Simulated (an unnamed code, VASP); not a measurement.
## One calculation of TaN, two programs

File POSCAR:

```
TaN
1.0
    5.2708664824      0.0000000000      0.0000000000
   -2.6354332412      4.5647042737      0.0000000000
    0.0000000000      0.0000000000      2.8322228773
Ta N
3 3
Direct
    0.3333333333      0.6666666667      0.5000000000
    0.6666666667      0.3333333333      0.5000000000
    0.0000000000      0.0000000000      0.0000000000
    0.3924063645      0.0000000000      0.0000000000
    0.6075936355      0.6075936355      0.0000000000
    0.0000000000      0.3924063645      0.0000000000
```

Contents of INCAR.step1:

```
SYSTEM = TaN
PREC = Accurate
ENCUT = 520
ISMEAR = 0
SIGMA = 0.15
LREAL = .FALSE.
LASPH = .TRUE.
NELM = 60
NBANDS = 33
GGA = PE
ALGO = Normal
EDIFF = 1E-4
LWAVE = .TRUE.
LCHARG = .FALSE.
```

File INCAR.step2:

```
SYSTEM = TaN
PREC = Accurate
ENCUT = 520
EDIFF = 1E-6
ISMEAR = 0
SIGMA = 0.15
LREAL = .FALSE.
LASPH = .TRUE.
NELM = 60
ALGO = Normal
ISIF = 2
LWAVE = .FALSE.
LCHARG = .FALSE.
METAGGA = R2SCAN
LMIXTAU = .TRUE.
NBANDS = 33
ISTART = 1
```

Contents of KPOINTS:

```
regular mesh
0
G
  12 12 18
  0 0 0
```

Input for the unnamed code:

```yaml
crystal:
  lattice:
    - [5.2708664824, 0.0, 0.0]
    - [-2.6354332412, 4.5647042737, 0.0]
    - [0.0, 0.0, 2.8322228773]
  atoms:
    - { symbol: Ta, position: [0.3333333333, 0.6666666667, 0.5] }
    - { symbol: Ta, position: [0.6666666667, 0.3333333333, 0.5] }
    - { symbol: Ta, position: [0.0, 0.0, 0.0] }
    - { symbol: "N", position: [0.3924063645, 0.0, 0.0] }
    - { symbol: "N", position: [0.6075936355, 0.6075936355, 0.0] }
    - { symbol: "N", position: [0.0, 0.3924063645, 0.0] }
basis:
  ecutwfc: 500
kpoints:
  mp_grid: { grid: [12, 12, 18] }
hamiltonian:
  xc: r2scan
scf:
  occupations: { method: gaussian, width: 0.15 }
output:
  forces: true
  stress: true
  eigenvalues: true
```

Alike in both runs: task single point; functional r2SCAN; k mesh 12 × 12 × 18; occupations gaussian, width 0.15 eV; no spin polarisation.

|  | VASP | unnamed code |
| --- | --- | --- |
| version | VASP 6.6.1 | unnamed code |
| potentials or method | VASP PAW PBE potentials, release 64 (Ta_pv, N) | scalar-relativistic, plane waves, PAW |
| plane-wave cutoff (eV) | 520 | 500 |
| valence electrons in the cell | 48 | 54 |

```tsv
	VASP	unnamed code	unnamed code less VASP
gap on the k mesh at the Fermi level (eV)	none	none	-
pressure (GPa)	2.5	0.9	-1.57
traceless stress, the component that is largest in VASP (GPa)	14.29	14.31	+0.025
rms of the force components (eV/Å)	0.073	0.071	-0.0022
```

VASP's potentials were made for PBE, not for r2SCAN. Atom by atom the forces differ by 0.002 eV/Å (rms over components). A gap of «none» marks a metal or a gap that the smearing closes. With one functional, cell and mesh, what is left measures potentials, basis and numerics. VASP's potentials hold 48 valence electrons a cell and the unnamed code's 54, so a difference there can come from the potentials and not from the codes.

Neither program's run includes spin-orbit coupling.

Run times:

- unnamed code: 69 s of wall time on 1 thread of an Arm Neoverse V2, started by `dft run input.yaml --threads 1 --pin off --max-ram 2560MiB --backend cpu --events-out ev --progress --plain --runs-dir out`.

Each run was timed once on a shared host, so it is rough. A time includes anything else that the run computed. The unnamed code was a development build. These times show the scale of the cost.
